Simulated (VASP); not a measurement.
# H (I4/mmm) in VASP: a series of runs

H is run at these levels: PBE+D4; tasks: single point, relaxation of cell and atoms.

Program: VASP 6.6.1. These are calculated values, not measurements. Logs are shortened: lines on timing, memory, paths and dates and some standing lists are left out, and cuts for length are marked.

### Step 1. The cell of the first run

It takes space group I4/mmm (No. 139, tetragonal). Conventional cell: a = 3.418 Å, b = 3.418 Å, c = 4.322 Å, α = 90.00°, β = 90.00°, γ = 90.00°. Within 1.0 Å of H (site symmetry 4mm) lie 1 H at 0.75 Å.

### Step 2. Single point, PBE+D4

INCAR reads:

```
PREC     = Accurate       # precision mode
ENCUT    = 500            # plane-wave cutoff, eV
EDIFF    = 1E-6           # SCF threshold, eV
ISMEAR   = 1              # smearing method
SIGMA    = 0.02           # smearing width, eV
LREAL    = F              # projectors in reciprocal space
LASPH    = T              # aspherical terms in the spheres
NELM     = 120            # most SCF steps
ALGO     = Normal         # electronic algorithm
ISIF     = 2              # what is computed and relaxed
LWAVE    = F              # write WAVECAR
LCHARG   = F              # write CHGCAR
GGA      = PE             # functional
IVDW     = 13             # dispersion correction
NBANDS   = 8              # bands
GGA_COMPAT= F
```

KPOINTS reads:

```
Automatic mesh
0
Gamma
  8 8 8
```

POSCAR reads:

```
H
1.0
   -1.7089705551      1.7089705551      2.1610259923
    1.7089705551     -1.7089705551      2.1610259923
    1.7089705551      1.7089705551     -2.1610259923
H
2
Direct
    0.9131832609      0.9131832609      0.0000000000
    0.0868167391      0.0868167391      0.0000000000
```

Potentials or basis: VASP PAW PBE potentials, release 64 (H).

The run is started by

```console
cat potpaw_PBE.64/H/POTCAR > POTCAR
mpirun -np 1 vasp_std > vasp.out
```

OUTCAR:

```text
PREC = Accurate
   ENCUT = 500
   EDIFF = 1E-6
   ISMEAR = 1
   LREAL = F
   LASPH = T
   NELM = 120
   ISIF = 2
   GGA = PE
   IVDW = 13

 ion  position               nearest neighbor table
   1  0.913  0.913  0.000-   2 0.75
   2  0.087  0.087  0.000-   1 0.75

  LATTYP: Found a body centered tetragonal cell.
 ALAT       =     3.4179411102
 C/A-ratio  =     1.2645191492

  Lattice vectors:

 A1 = (  -1.7089705551,   1.7089705551,   2.1610259923)
 A2 = (   1.7089705551,  -1.7089705551,   2.1610259923)
 A3 = (   1.7089705551,   1.7089705551,  -2.1610259923)

Analysis of symmetry for initial positions (statically):
=====================================================================
 Subroutine PRICEL returns:
 Original cell was already a primitive cell.

 Routine SETGRP: Setting up the symmetry group for a
 body centered tetragonal supercell.

 Subroutine GETGRP returns: Found 16 space group operations
 (whereof 16 operations were pure point group operations)
 out of a pool of 16 trial point group operations.

The static configuration has the point symmetry D_4h.

Analysis of symmetry for dynamics (positions and initial velocities):
=====================================================================
 Subroutine PRICEL returns:
 Original cell was already a primitive cell.

 Routine SETGRP: Setting up the symmetry group for a
 body centered tetragonal supercell.

 Subroutine GETGRP returns: Found 16 space group operations
 (whereof 16 operations were pure point group operations)
 out of a pool of 16 trial point group operations.

The dynamic configuration has the point symmetry D_4h.

 Subroutine INISYM returns: Found 16 space group operations
 (whereof 16 operations are pure point group operations),
 and found     1 'primitive' translations

----------------------------------------------------------------------------------------

                                     Primitive cell

  volume of cell :      25.2458

  direct lattice vectors                    reciprocal lattice vectors
    -1.708970555  1.708970555  2.161025992     0.000000000  0.292573795  0.231371581
     1.708970555 -1.708970555  2.161025992     0.292573795  0.000000000  0.231371581
     1.708970555  1.708970555 -2.161025992     0.292573795  0.292573795  0.000000000

  length of vectors
     3.242097169  3.242097169  3.242097169     0.373004335  0.373004335  0.413761828

  position of ions in fractional coordinates (direct lattice)
     0.913183261  0.913183261  0.000000000
     0.086816739  0.086816739  0.000000000

  ion indices of the primitive-cell ions
   primitive index   ion index
                 1           1
                 2           2

----------------------------------------------------------------------------------------

 KPOINTS: Automatic mesh

Automatic generation of k-mesh.
 Grid dimensions read from file:
 generate k-points for:    8    8    8

 Generating k-lattice:

  Cartesian coordinates                     Fractional coordinates (reciprocal lattice)
     0.000000000  0.036571724  0.028921448     0.125000000  0.000000000 -0.000000000
     0.036571724  0.000000000  0.028921448     0.000000000  0.125000000 -0.000000000
     0.036571724  0.036571724  0.000000000     0.000000000  0.000000000  0.125000000

  Length of vectors
     0.046625542  0.046625542  0.051720229

  Shift w.r.t. Gamma in fractional coordinates (k-lattice)
     0.000000000  0.000000000  0.000000000

 Subroutine IBZKPT returns following result:
 ===========================================

 Found     59 irreducible k-points:

 Following reciprocal coordinates:
            Coordinates               Weight
  0.000000  0.000000  0.000000      1.000000
  0.125000  0.000000  0.000000      8.000000
  0.250000  0.000000  0.000000      8.000000
  0.375000  0.000000  0.000000      8.000000
  0.500000  0.000000  0.000000      4.000000
  0.125000  0.125000  0.000000      8.000000
[... 16 lines left out ...]
  0.250000  0.125000  0.125000     16.000000
  0.375000  0.125000  0.125000      8.000000
 [... further k-points ...]
   k-points           NKPTS =     59   k-points in BZ     NKDIM =     59   number of bands    NBANDS=      8
   number of dos      NEDOS =    301   number of ions     NIONS =      2
   total plane-waves  NPLWV =  13824
   dimension x,y,z NGX =    24 NGY =   24 NGZ =   24
   dimension x,y,z NGXF=    48 NGYF=   48 NGZF=   48
   ions per type =               2
   NGX,Y,Z   is equivalent  to a cutoff of  12.31, 12.31, 12.31 a.u.
   NGXF,Y,Z  is equivalent  to a cutoff of  24.61, 24.61, 24.61 a.u.
 SYSTEM =  unknown system
   PREC   = accura    normal or accurate (medium, high low for compatibility)
   ISTART =      0    job   : 0-new  1-cont  2-samecut
   ICHARG =      2    charge: 1-file 2-atom 10-const
   ISPIN  =      1    spin polarized calculation?
   LNONCOLLINEAR =      F non collinear calculations
   LSORBIT =      F    spin-orbit coupling
   LASPH  =      T    aspherical Exc in radial PAW
   ENCUT  =  500.0 eV  36.75 Ry    6.06 a.u.   5.91  5.91  5.91*2*pi/ulx,y,z
   NELM   =    120;   NELMIN=  2; NELMDL= -5     # of ELM steps
   EDIFF  = 0.1E-05   stopping-criterion for ELM
   LREAL  =      F    real-space projection
   EDIFFG = 0.1E-04   stopping-criterion for IOM
   NSW    =      0    number of steps for IOM
   IBRION =     -1    ionic relax: 0-MD 1-quasi-New 2-CG
   NFREE  =      0    steps in history (QN), initial steepest desc. (CG)
   ISIF   =      2    stress and relaxation
   ISYM   =      2    0-nonsym 1-usesym 2-fastsym
   POTIM  = 0.5000    time-step for ionic-motion
   TEBEG  =    0.0;   TEEND  =   0.0 temperature during run
   PSTRESS=    0.0 pullay stress
   NELECT =       2.0000    total number of electrons
   NUPDOWN=      -1.0000    fix difference up-down
   EMIN   =  10.00;   EMAX   =-10.00  energy-range for DOS
   EFERMI =   0.00;   METHOD = LEGACY
   ISMEAR =     1;   SIGMA  =   0.02  broadening in eV -4-tet -1-fermi 0-gaus
   EFERMI_NEDOS =   21; number of points for ismear=-14 and -15
   IALGO  =     38    algorithm
   IMIX   =      4    mixing-type and parameters
     AMIX     =   0.40;   BMIX     =  1.00
     AMIX_MAG =   1.60;   BMIX_MAG =  1.00
  volume/ion in A,a.u.               =      12.62        85.18
  Fermi-wavevector in a.u.,A,eV,Ry     =   0.703108  1.328681  6.726180  0.494360
  Thomas-Fermi vector in A             =   1.787989
   LORBIT       =      0    0 simple, 1 ext, 2 COOP (PROOUT), +10 PAW based schemes
   GGA     = PE    functional components
   LHFCALC =     F    Hartree Fock is set to
   AEXX    =    0.0000 exact exchange contribution
   IVDW    =    13    specifies the selected vdW correction
   LEPSILON=     F    determine dielectric tensor
   LRPA    =     F    only Hartree local field effects (RPA)
 non-spin polarized calculation
 Methfessel and Paxton  Order N= 1 SIGMA  =   0.02
  energy-cutoff  :      500.00
  volume of cell :       25.25
 maximum number of plane-waves:       662
   NGX = 11   NGY = 11   NGZ = 11

 number of electron       2.0000002 magnetization

 Free energy of the ion-electron system (eV)
  ---------------------------------------------------
  ext. energy  EPLUGINS =         0.00000000
  ---------------------------------------------------
  free energy    TOTEN  =        -6.78473676 eV

  energy without entropy =       -6.78473676  energy(sigma->0) =       -6.78473676

 E-fermi :  -8.2343     XC(G=0):  -5.1784

 val. band max:       -8.3364093077   @ k =   0.5000   0.5000   0.5000
 cond. band min:       0.6874217742   @ k =   0.5000   0.0000   0.0000
 fundamental gap:      9.0238310818
 Fermi energy:        -8.2343320486

 k-point     1 :       0.0000    0.0000    0.0000
  band No.  band energies     occupation
      1     -10.4196      2.00000
      2       4.9046      0.00000
      3       8.3291      0.00000
      4      14.5165      0.00000
      5      14.5165      0.00000
      6      16.5416      0.00000
      7      16.5416      0.00000
      8      17.9029      0.00000

 k-point     2 :       0.1250    0.0000    0.0000
  band No.  band energies     occupation
      1     -10.2504      2.00000
      2       4.1632      0.00000
      3       8.5861      0.00000
      4      12.9124      0.00000
      5      13.5979      0.00000
      6      16.8470      0.00000
      7      17.3673      0.00000
      8      17.8242      0.00000

 k-point     3 :       0.2500    0.0000    0.0000
  band No.  band energies     occupation
      1      -9.8019      2.00000
      2       2.6536      0.00000
      3       8.7959      0.00000
      4      10.8983      0.00000
      5      12.5532      0.00000
      6      16.2640      0.00000
      7      16.9876      0.00000
      8      18.6238      0.00000

 k-point     4 :       0.3750    0.0000    0.0000
  band No.  band energies     occupation
      1      -9.2773      2.00000
      2       1.2628      0.00000
      3       8.5419      0.00000
      4      10.0303      0.00000
      5      11.9415      0.00000
      6      15.0830      0.00000
      7      16.3206      0.00000
      8      17.7420      0.00000

 k-point     5 :       0.5000    0.0000    0.0000
  band No.  band energies     occupation
      1      -9.0285      2.00000
      2       0.6874      0.00000
      3       8.3117      0.00000
      4       9.8928      0.00000
      5      11.7493      0.00000
      6      14.6580      0.00000
      7      16.6015      0.00000
      8      16.6134      0.00000
[... 177 lines left out ...]
 k-point    22 :       0.1250    0.1250    0.1250
  band No.  band energies     occupation
      1      -9.5022      2.00000
      2       2.4729      0.00000
      3       7.7135      0.00000
      4       8.5215      0.00000
      5      12.8532      0.00000
      6      15.7493      0.00000
      7      16.4127      0.00000
      8      20.8281      0.00000

 k-point    23 :       0.2500    0.1250    0.1250
  band No.  band energies     occupation
      1      -9.0739      2.00000
      2       1.7203      0.00000
      3       6.5280      0.00000
      4       7.5575      0.00000
      5      13.2430      0.00000
      6      15.0711      0.00000
      7      18.7980      0.00000
      8      19.6417      0.00000

 k-point    24 :       0.3750    0.1250    0.1250
  band No.  band energies     occupation
      1      -8.8782      2.00000
      2       1.4261      0.00000
      3       5.8797      0.00000
      4       7.3661      0.00000
      5      14.0076      0.00000
      6      14.1735      0.00000
      7      19.1346      0.00000
      8      21.6750      0.00000

 [... further k-points ...]

------------------------ aborting loop because EDIFF is reached ----------------------------------------

  DFT-D4 for vdW energy calculation

  Edisp (eV):   -0.03203

  FORCE on cell =-STRESS in cart. coord.  units (eV):
  Direction    XX          YY          ZZ          XY          YZ          ZX
  --------------------------------------------------------------------------------------
  -------------------------------------------------------------------------------------
  Total      -0.03457    -0.03457    -0.04863     0.00000     0.00000     0.00000
  in kB      -2.19372    -2.19372    -3.08631     0.00000     0.00000     0.00000
  external pressure =       -2.49 kB  Pullay stress =        0.00 kB

 VOLUME and BASIS-vectors are now :
 -----------------------------------------------------------------------------
  energy-cutoff  :      500.00
  volume of cell :       25.25
      direct lattice vectors                 reciprocal lattice vectors
    -1.708970555  1.708970555  2.161025992     0.000000000  0.292573795  0.231371581
     1.708970555 -1.708970555  2.161025992     0.292573795  0.000000000  0.231371581
     1.708970555  1.708970555 -2.161025992     0.292573795  0.292573795  0.000000000

 POSITION                                       TOTAL-FORCE (eV/Angst)
 -----------------------------------------------------------------------------------
      0.00000      0.00000      3.94683         0.000000      0.000000      0.008416
      0.00000      0.00000      0.37523        -0.000000     -0.000000     -0.008416
 -----------------------------------------------------------------------------------
    total drift:                                0.000000      0.000000     -0.000000

  FREE ENERGIE OF THE ION-ELECTRON SYSTEM (eV)
  ---------------------------------------------------
  free  energy   TOTEN  =        -6.8167662335 eV

  energy  without entropy=       -6.8167662335  energy(sigma->0) =       -6.81676623
```

It took 7.7 s on 1 thread of AMD EPYC 7R13 (Zen 3), shared host; peak memory 0.1 GiB.

What came out:

| Item | Value |
| --- | --- |
| Free energy | -6.8168 eV |
| Pressure | -0.2 GPa |
| Largest force | 0.008 eV/Å |
| Band gap on the k mesh | 9.02 eV (least direct gap 9.72 eV) |
| Dispersion energy per atom | -0.016 eV |

Forces on the atoms (eV/Å):
```
H    0.000  0.000  0.008
H    0.000  0.000 -0.008
```

A k mesh can miss the band edges.

(Part 1 of 2 ends here.)
